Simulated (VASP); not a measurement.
Crystal: Pt.

```xyz
2
Lattice="2.7700 0.0000 0.0000 -1.3850 2.3989 0.0000 0.0000 0.0000 4.5234" Properties=species:S:1:pos:R:3 pbc="T T T"
Pt    0.0000    1.5993    1.1309
Pt    1.3850    0.7996    3.3926
```

This isn't the form of Pt at room conditions, which is fcc.

- Program: VASP 6.6.1
- Task: relaxation of cell and atoms
- Functional: PBE
- Potentials or basis: VASP PAW PBE potentials, release 64 (Pt)
- Cutoff: 500 eV
- k mesh: 9 × 9 × 5
- Occupations: gaussian, width 0.1 eV
- Spin: no spin polarisation

At the start: pressure 11.8 GPa; volume 15.03 Å³/atom.

Task: Where does the relaxation end?

Result: Over 6 steps the energy falls by 45.2 meV/atom and the volume is 15.71 Å³/atom (+4.5 %); space group P6_3/mmc (No. 194, to 0.1 Å) before and after.

The path:
| step | energy change (eV) | largest force (eV/Å) | pressure (GPa) | volume (Å³) |
| --- | --- | --- | --- | --- |
| 1 | 0.0000 | 0.0000 | 11.81 | 30.06 |
| 2 | 0.1810 | 0.0000 | -20.17 | 35.12 |
| 3 | -0.0606 | 0.0000 | -1.97 | 31.62 |
| 4 | -0.0607 | 0.0000 | -1.56 | 31.57 |
| 5 | -0.0889 | 0.0000 | -0.47 | 31.45 |
| 6 | -0.0905 | 0.0000 | 0.01 | 31.42 |

Final structure:
```
Pt
1.0
     2.75532    0.00000    0.00000
    -1.37766    2.38618    0.00000
     0.00000    0.00000    4.77854
Pt
2
Direct
  0.33333 0.66667 0.25000
  0.66667 0.33333 0.75000
```

The PBE cell relaxation behind this (2 atoms in its input) took 55 s on one MPI rank of Intel Xeon 8481C. Launch command: `mpirun -np 1 vasp_std > vasp.out`. The host was shared, so the time is rough.
